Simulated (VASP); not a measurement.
# Si4Cl: relaxation of cell and atoms with PBE

Crystal: Si4Cl.

```
CELL_PARAMETERS angstrom
4.35193 0.00000 0.00000
-2.17596 3.76888 0.00000
0.00000 0.00000 6.07644
ATOMIC_POSITIONS crystal
Si 0.50000 0.00000 0.00000
Si 0.00000 0.50000 0.00000
Si 0.50000 0.50000 0.00000
Si 0.00000 0.00000 0.50000
Cl 0.00000 0.00000 0.00000
```

The cell was generated, and may not be a known phase.

- Program: VASP 6.6.1
- Task: relaxation of cell and atoms
- Functional: PBE
- Potentials or basis: VASP PAW PBE potentials, release 64 (Si, Cl)
- Cutoff: 500 eV
- k mesh: 4 × 4 × 3
- Occupations: gaussian, width 0.2 eV
- Spin: no spin polarisation
- Dipole correction: no
- Further INCAR settings: ALGO = Normal; EDIFF = 1e-07; IBRION = 2; EDIFFG = -0.08; NSW = 36; ISIF = 3

The relaxed volume is 24.56 Å³/atom, the relaxed cell is a = 5.465 Å, b = 5.465 Å, c = 4.749 Å, α = 90.00°, β = 90.00°, γ = 120.00° and the space group after relaxing (to 0.1 Å) is P6/mmm (No. 191). The energy gained by relaxing is 1286.4 meV/atom. The ionic steps are 9, the pressure after relaxing is -0.3 GPa and the band gap on the k mesh is zero (an odd number of electrons rules out a gap without spin polarisation).

Stress tensor (GPa, compression positive):
```
-0.39  0.00  0.00
 0.00 -0.39  0.00
 0.00  0.00 -0.08
```

Step by step:
```tsv
step	energy change (eV)	largest force (eV/Å)	pressure (GPa)	volume (Å³)
1	0.0000	0.0000	34.38	99.67
2	-5.2367	0.0000	-4.54	170.28
3	-5.4552	0.0000	-1.21	144.92
4	-5.4836	0.0000	-1.90	150.34
5	-5.4846	0.0000	-2.06	151.50
6	-5.7772	0.0000	-2.26	144.65
7	-6.4303	0.0000	-0.47	123.54
8	-6.4283	0.0000	0.03	121.63
9	-6.4320	0.0000	-0.29	122.82
```

Final structure:
```
Si Cl
1.0
     5.46451    0.00000    0.00000
    -2.73226    4.73241    0.00000
     0.00000    0.00000    4.74945
Si Cl
4 1
Direct
  0.50000 0.00000 0.00000
  0.00000 0.50000 0.00000
  0.50000 0.50000 0.00000
  0.00000 0.00000 0.50000
  0.00000 0.00000 0.00000
```

Levels at points of the mesh, in eV from the Fermi level:
| k point | band 7 | band 8 | band 9 | band 10 | band 11 | band 12 | band 13 | band 14 | band 15 |
| --- | --- | --- | --- | --- | --- | --- | --- | --- | --- |
| (0.00, 0.00, 0.00) | -4.94 | -4.94 | -4.33 | -0.91 | 0.87 | 0.87 | 2.09 | 2.09 | 2.51 |
| (0.50, 0.00, 0.00) | -4.43 | -2.93 | -2.23 | -0.95 | 0.06 | 0.22 | 0.65 | 0.99 | 1.82 |

Run time: 79 s on 1 thread of Intel Xeon 8481C (shared host), peak memory 0.21 GiB.

Caveat: the k points lie up to 0.44 Å⁻¹ apart in the final cell, too coarse for converged energies and pressures of a metal; the volume moved by over 15 % at a fixed basis, so the end points are rough; an odd number of electrons without spin polarisation forces a metal; a magnetic or distorted state may lie lower.
